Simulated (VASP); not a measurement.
# GeCl5 (P-6m2) in VASP: notebook, part 2 of 2

VASP 6.6.1. Earlier steps stand in the parts before.

## 4. Relaxation of cell and atoms, PBE

This run uses another cell than the first one, of 27.79 Å³/atom.

Contents of INCAR:

```
PREC = Accurate
ENCUT = 600
EDIFF = 1E-7
ISMEAR = 0
SIGMA = 0.1
LREAL = False
LASPH = True
NELM = 100
ALGO = Normal
ISIF = 3
LWAVE = False
LCHARG = False
GGA = PE
IBRION = 2
NSW = 90
EDIFFG = -0.04
```

Contents of KPOINTS:

```
regular mesh
0
Gamma
  6 6 2
```

Contents of POSCAR:

```
GeCl5
1.0
    3.7298734490      0.0000000000      0.0000000000
   -1.8649367245      3.2301651597      0.0000000000
    0.0000000000      0.0000000000     13.8382315598
Ge Cl
1 5
Direct
    0.0000000000      0.0000000000      0.0000000000
    0.6666666667      0.3333333333      0.1197252068
    0.0000000000      0.0000000000      0.3680279538
    0.6666666667      0.3333333333      0.5000000000
    0.0000000000      0.0000000000      0.6319720462
    0.6666666667      0.3333333333      0.8802747932
```

Potentials or basis: VASP PAW PBE potentials, release 64 (Ge_d, Cl).

Started as:

```sh
$ cat potpaw_PBE.64/Ge_d/POTCAR potpaw_PBE.64/Cl/POTCAR > POTCAR
$ mpirun -np 1 vasp_std > vasp.out
```

OUTCAR:

```text
PREC = Accurate
   ENCUT = 600
   EDIFF = 1E-7
   ISMEAR = 0
   LREAL = False
   LASPH = True
   NELM = 100
   ISIF = 3
   GGA = PE
   IBRION = 2
   NSW = 90
   EDIFFG = -0.04

 ion  position               nearest neighbor table
   1  0.000  0.000  0.000-   2 2.72   6 2.72   2 2.72   6 2.72   2 2.72   6 2.72
   2  0.667  0.333  0.120-   1 2.72   1 2.72   1 2.72
   3  0.000  0.000  0.368-
   4  0.667  0.333  0.500-
   5  0.000  0.000  0.632-
   6  0.667  0.333  0.880-   1 2.72   1 2.72   1 2.72

  LATTYP: Found a hexagonal cell.
 ALAT       =     3.7298734490
 C/A-ratio  =     3.7101075275

  Lattice vectors:

 A1 = (   3.7298734490,   0.0000000000,   0.0000000000)
 A2 = (  -1.8649367245,   3.2301651597,   0.0000000000)
 A3 = (   0.0000000000,   0.0000000000,  13.8382315598)

Analysis of symmetry for initial positions (statically):
=====================================================================
 Subroutine PRICEL returns:
 Original cell was already a primitive cell.

 Routine SETGRP: Setting up the symmetry group for a
 hexagonal supercell.

 Subroutine GETGRP returns: Found 12 space group operations
 (whereof 12 operations were pure point group operations)
 out of a pool of 24 trial point group operations.

The static configuration has the point symmetry D_3h.

Analysis of symmetry for dynamics (positions and initial velocities):
=====================================================================
 Subroutine PRICEL returns:
 Original cell was already a primitive cell.

 Routine SETGRP: Setting up the symmetry group for a
 hexagonal supercell.

 Subroutine GETGRP returns: Found 12 space group operations
 (whereof 12 operations were pure point group operations)
 out of a pool of 24 trial point group operations.

The dynamic configuration has the point symmetry D_3h.

[... 117 lines left out ...]
  Fermi-wavevector in a.u.,A,eV,Ry     =   1.088446  2.056865 16.119034  1.184716
  Thomas-Fermi vector in A             =   2.224628
   LORBIT       =      0    0 simple, 1 ext, 2 COOP (PROOUT), +10 PAW based schemes
   GGA     = PE    functional components
   LHFCALC =     F    Hartree Fock is set to
   AEXX    =    0.0000 exact exchange contribution
   IVDW    =     0    specifies the selected vdW correction
   LEPSILON=     F    determine dielectric tensor
   LRPA    =     F    only Hartree local field effects (RPA)
 conjugate gradient relaxation of ions
 non-spin polarized calculation
 Gauss-broadening in eV      SIGMA  =   0.10
  energy-cutoff  :      600.00
  volume of cell :      166.72
 maximum number of plane-waves:      5595
 NGX is ok and might be reduce to    30

 number of electron      49.0000007 magnetization

 Free energy of the ion-electron system (eV)
  ---------------------------------------------------
  ext. energy  EPLUGINS =         0.00000000
  ---------------------------------------------------
  free energy    TOTEN  =       -12.98852158 eV

  energy without entropy =      -12.93844646  energy(sigma->0) =      -12.96348402

 E-fermi :   0.2730     XC(G=0):  -8.1262

 val. band max:        0.2728958401   @ k =   0.1667   0.1667   0.0000
 cond. band min:       0.2810245338   @ k =   0.1667   0.1667   0.5000
 fundamental gap:      0.0081286937
 Fermi energy:         0.2730408218

 k-point     1 :       0.0000    0.0000    0.0000
  band No.  band energies     occupation
      1     -23.9869      2.00000
      2     -23.9869      2.00000
      3     -23.9616      2.00000
      4     -23.9606      2.00000
      5     -23.9606      2.00000
      6     -15.1293      2.00000
[... 437 lines left out ...]
     28       4.9491      0.00000
     29       5.1554      0.00000

------------------------ aborting loop because EDIFF is reached ----------------------------------------

  FORCE on cell =-STRESS in cart. coord.  units (eV):
  Direction    XX          YY          ZZ          XY          YZ          ZX
  --------------------------------------------------------------------------------------
  -------------------------------------------------------------------------------------
  Total       -0.0167543     -0.0167543      0.0935146     -0.0000000     -0.0000000     -0.0000000
  in kB       -0.1610047     -0.1610047      0.8986503     -0.0000000     -0.0000000     -0.0000000
  external PRESSURE =       0.1922136 kB  Pullay stress =       0.0000000 kB

 VOLUME and BASIS-vectors are now :
 -----------------------------------------------------------------------------
  energy-cutoff  :      600.00
  volume of cell :      166.72
      direct lattice vectors                 reciprocal lattice vectors
     3.729873449  0.000000000  0.000000000     0.268105611  0.154790847  0.000000000
    -1.864936724  3.230165160  0.000000000     0.000000000  0.309581693  0.000000000
     0.000000000  0.000000000 13.838231560     0.000000000  0.000000000  0.072263569

 POSITION                                       TOTAL-FORCE (eV/Angst)
 -----------------------------------------------------------------------------------
      0.00000      0.00000      0.00000        -0.000000      0.000000      0.000000
      1.86494      1.07672      1.65679        -0.000000      0.000000     -0.012750
      0.00000      0.00000      5.09286         0.000000      0.000000     -0.018756
      1.86494      1.07672      6.91912         0.000000     -0.000000      0.000000
      0.00000      0.00000      8.74538         0.000000     -0.000000      0.018756
      1.86494      1.07672     12.18145        -0.000000      0.000000      0.012750
 -----------------------------------------------------------------------------------
    total drift:                               -0.000000      0.000000      0.000000

  FREE ENERGIE OF THE ION-ELECTRON SYSTEM (eV)
  ---------------------------------------------------
  free  energy   TOTEN  =       -12.9885215833 eV

  energy  without entropy=      -12.9384464552  energy(sigma->0) =      -12.96348402

 reached required accuracy - stopping structural energy minimisation
```

OSZICAR:

```text
N       E                     dE             d eps       ncg     rms          rms(c)
DAV:   1     0.494435148187E+03    0.49444E+03   -0.23753E+04  1057   0.252E+03
DAV:   2     0.560490941988E+02   -0.43839E+03   -0.42491E+03  1019   0.637E+02
DAV:   3    -0.983776150579E+01   -0.65887E+02   -0.64004E+02   942   0.163E+02
DAV:   4    -0.135929721662E+02   -0.37552E+01   -0.36496E+01   900   0.483E+01
[... 12 lines left out ...]
DAV:  17    -0.129885243271E+02    0.11002E-04   -0.49412E-05   852   0.380E-02    0.194E-02
DAV:  18    -0.129885320878E+02   -0.77607E-05   -0.14409E-05  1008   0.233E-02    0.127E-02
DAV:  19    -0.129885213791E+02    0.10709E-04   -0.13253E-05   959   0.274E-02    0.372E-03
DAV:  20    -0.129885216304E+02   -0.25122E-06   -0.29180E-06   838   0.676E-03    0.328E-03
DAV:  21    -0.129885215833E+02    0.47025E-07   -0.13195E-07   629   0.255E-03
   1 F= -.12988522E+02 E0= -.12963484E+02  d E =-.129885E+02
```

CONTCAR:

```text
GeCl5
   1.00000000000000
     3.7298734489999998    0.0000000000000000    0.0000000000000000
    -1.8649367244999999    3.2301651596999998    0.0000000000000000
     0.0000000000000000    0.0000000000000000   13.8382315598000005
  Ge              Cl
     1     5
Direct
     0.0000000000000000    0.0000000000000000    0.0000000000000000
     0.6666666667000030    0.3333333332999970    0.1197252067999983
     0.0000000000000000    0.0000000000000000    0.3680279538000022
     0.6666666667000030    0.3333333332999970    0.5000000000000000
     0.0000000000000000    0.0000000000000000    0.6319720461999978
     0.6666666667000030    0.3333333332999970    0.8802747932000017

  0.00000000E+00  0.00000000E+00  0.00000000E+00
  0.00000000E+00  0.00000000E+00  0.00000000E+00
  0.00000000E+00  0.00000000E+00  0.00000000E+00
  0.00000000E+00  0.00000000E+00  0.00000000E+00
  0.00000000E+00  0.00000000E+00  0.00000000E+00
  0.00000000E+00  0.00000000E+00  0.00000000E+00
```

Wall time 72 s (1 thread of Intel Xeon 6975P-C (Granite Rapids), shared host); peak memory 0.32 GiB.

Results:

```yaml
Free_energy: -12.9885 eV
Pressure_after_relaxing: 0.0 GPa
Largest_force_after_relaxing: 0.019 eV/Å
Band_gap_on_the_k_mesh: zero (an odd number of electrons rules out a gap without spin polarisation)
```

Forces on the atoms (eV/Å):
```
Ge   0.000  0.000  0.000
Cl   0.000  0.000 -0.013
Cl   0.000  0.000 -0.019
Cl   0.000  0.000  0.000
Cl   0.000  0.000  0.019
Cl   0.000  0.000  0.013
```

Stress tensor (GPa, compression positive):
```
-0.02  0.00  0.00
 0.00 -0.02  0.00
 0.00  0.00  0.09
```

Final structure:
```cif
data_structure
_symmetry_space_group_name_H-M 'P 1'
_symmetry_Int_Tables_number 1
_cell_length_a 3.7299
_cell_length_b 3.7299
_cell_length_c 13.8382
_cell_angle_alpha 90.000
_cell_angle_beta 90.000
_cell_angle_gamma 120.000
_cell_volume 166.72
loop_
_atom_site_label
_atom_site_type_symbol
_atom_site_fract_x
_atom_site_fract_y
_atom_site_fract_z
_atom_site_occupancy
Ge1 Ge 0.00000 0.00000 0.00000 1
Cl1 Cl 0.66667 0.33333 0.11973 1
Cl2 Cl 0.00000 0.00000 0.36803 1
Cl3 Cl 0.66667 0.33333 0.50000 1
Cl4 Cl 0.00000 0.00000 0.63197 1
Cl5 Cl 0.66667 0.33333 0.88027 1
```

Caveat: the relaxation stopped at its first step, so nothing moved; this functional lacks dispersion, which binds layers or chains, so the pressure and a relaxed spacing across them are unreliable; an odd number of electrons without spin polarisation forces a metal; a magnetic or distorted state may lie lower.

## 5. Summary

```csv
task,cell,k mesh,cutoff (eV),gap on the mesh (eV),pressure (GPa),largest force (eV/Å)
relaxation of cell and atoms,"relaxed from a = 3.687, b = 3.687, c = 18.451 Å, angles 90.0, 90.0, 120.0°, 6 atoms, atomic positions A",6 × 6 × 1,600,none,0.0,0.03
single point,"a = 3.731, b = 3.731, c = 14.106 Å, angles 90.0, 90.0, 120.0°, 6 atoms, atomic positions B",12 × 12 × 4,520,none,-0.1,-
relaxation of cell and atoms,"relaxed from a = 3.730, b = 3.730, c = 13.838 Å, angles 90.0, 90.0, 120.0°, 6 atoms, atomic positions C",6 × 6 × 2,600,none,0.0,0.02
```

Alike in all rows: level PBE; potentials or basis VASP PAW PBE potentials, release 64 (Ge_d, Cl); no spin polarisation; smearing gaussian 0.1 eV.

Caveats: this functional lacks dispersion, which binds layers or chains, so the pressure and a relaxed spacing across them are unreliable; an odd number of electrons without spin polarisation forces a metal; a magnetic or distorted state may lie lower; the volume moved by over 15 % at a fixed basis, so the end points are rough (at least some runs); the relaxation stopped at its first step, so nothing moved (at least some runs).

Total energies depend on the potentials used, so only differences within one code and one set of settings carry meaning.

The gap in the log of VASP goes by the Fermi energy; the results here count the filled bands.